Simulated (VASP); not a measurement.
Runs of VASP 6.6.1 on WSe. The structure is that of space group Fm-3m (No. 225), or close to it. The cells are those of the table. 

```csv
cell,smearing,gap on the mesh (eV),pressure (GPa),moment (μB)
"a = 4.035 Å, angles 60.0°, 2 atoms",fermi-dirac 0.05 eV,none,-1.8,3.99
"a = 4.165 Å, angles 60.0°, 2 atoms",gaussian 0.1 eV,none,-7.5,4.00
"a = 4.264 Å, angles 60.0°, 2 atoms",gaussian 0.1 eV,none,(a),4.00
"a = 4.088 Å, angles 60.0°, 2 atoms",gaussian 0.1 eV,none,-4.4,4.00
"a = 4.035 Å, angles 60.0°, 2 atoms",gaussian 0.1 eV,none,-1.8,3.99
```

Alike in all rows: task single point; level r2SCAN+U; potentials or basis VASP PAW PBE potentials, release 64 (W_sv, Se); spin collinear; W d U = 6.2 eV; k mesh 12 × 12 × 12; cutoff (eV) 550.

Q: Estimate the missing entries.

A: (a) -10.2.

Caveats: the PAW data sets were made with another functional, which shifts forces and pressure a little; spin-orbit coupling is left out, which moves the levels of the heavy elements; the cell stands under tension (at least some runs).

A k mesh can miss the band edges, and the runs leave out spin-orbit coupling on Se, W.

A gap of «none» marks levels without a gap at the run's occupations.

Cost: 5 timed runs behind this (r2SCAN+U single point; inputs of 2 atoms) took 7.4 to 15 min of wall time each (median 11 min), on one MPI rank of virtual AMD Turin. Launch command: `mpirun -np 1 vasp_std > vasp.out`. The hosts were shared with other jobs.
